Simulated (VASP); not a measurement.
The system is Cr.

```
Cr
1.0
    -1.42392    1.42392    1.42392
     1.42392   -1.42392    1.42392
     1.42392    1.42392   -1.42392
Cr
1
Direct
  0.00000 0.00000 0.00000
```

Base run:

| Quantity | Value |
| --- | --- |
| Program | VASP 6.6.1 |
| Functional | PBE |
| Potentials or basis | VASP PAW PBE potentials, release 64 (Cr_sv) |
| Cutoff | 600 eV |
| k mesh | 20 × 20 × 20 |
| Occupations | gaussian, width 0.1 eV |
| Spin | no spin polarisation |

Its results: band gap on the k mesh zero (band 7 reaches 16.47 eV, above the bottom of band 8 at 13.10 eV); pressure -3.1 GPa.

**Question.** The run is repeated on the same cell with these changes: potentials or basis from VASP PAW PBE potentials, release 64 (Cr_sv) to VASP PAW PBE potentials, release 64 (Cr_pv); cutoff from 600 eV to 520 eV; further incar settings from ALGO = Normal; EDIFF = 1e-06; NBANDS = 13 to ALGO = Normal; EDIFF = 1e-06; NBANDS = 12; valence electrons from 14 to 12. What comes out?

**Answer.** Band gap on the k mesh zero (band 6 reaches 13.42 eV, above the bottom of band 7 at 10.06 eV); pressure -1.1 GPa.

Caveats: the run has no spin polarisation.

Cost: of two timed runs behind this (PBE single point), the shorter took 14 s of wall time and the longer 47 s, on one MPI rank of AMD EPYC 7R43 (Zen 3) or Intel Xeon 6975P-C. Launch command: `mpirun -np 1 vasp_std > vasp.out`. The hosts were shared with other jobs, which can slow a run.
